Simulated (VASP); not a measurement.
SbPd, 16 atoms in the cell. The typed cell holds 16 atoms: a = 8.198 Å, b = 8.198 Å, c = 5.663 Å, α = 90.00°, β = 90.00°, γ = 120.00°. 

| Quantity | Value |
| --- | --- |
| Program | VASP 6.6.1 |
| Task | single point |
| Functional | r2SCAN |
| Potentials or basis | VASP PAW PBE potentials, release 64 (Sb, Pd) |
| Cutoff | 520 eV |
| k mesh | 3 × 3 × 2 |
| Occupations | fermi-dirac, width 0.086 eV |
| Spin | no spin polarisation |
| Dipole correction | no |
| Further INCAR settings | LREAL = Auto; ALGO = Normal; EDIFF = 1e-06; NBANDS = 74 |

Potentials or basis: VASP PAW PBE potentials, release 64 (Sb, Pd).

The run is started by

```console
$ cat potpaw_PBE.64/Sb/POTCAR potpaw_PBE.64/Pd/POTCAR > POTCAR
$ cp INCAR.step1 INCAR
$ mpirun -np 1 vasp_std > vasp.out
$ cp INCAR.step2 INCAR
$ mpirun -np 1 vasp_std > vasp.out
```

Hardware: 1 thread of Intel(R) Xeon(R) 6975P-C (Granite Rapids) (shared host).

Q: Estimate the wall time of this run.

A: Wall time 12 min on 1 thread of Intel(R) Xeon(R) 6975P-C (Granite Rapids), with other jobs on the host, peak memory 0.54 GiB. Counts: k points 10.
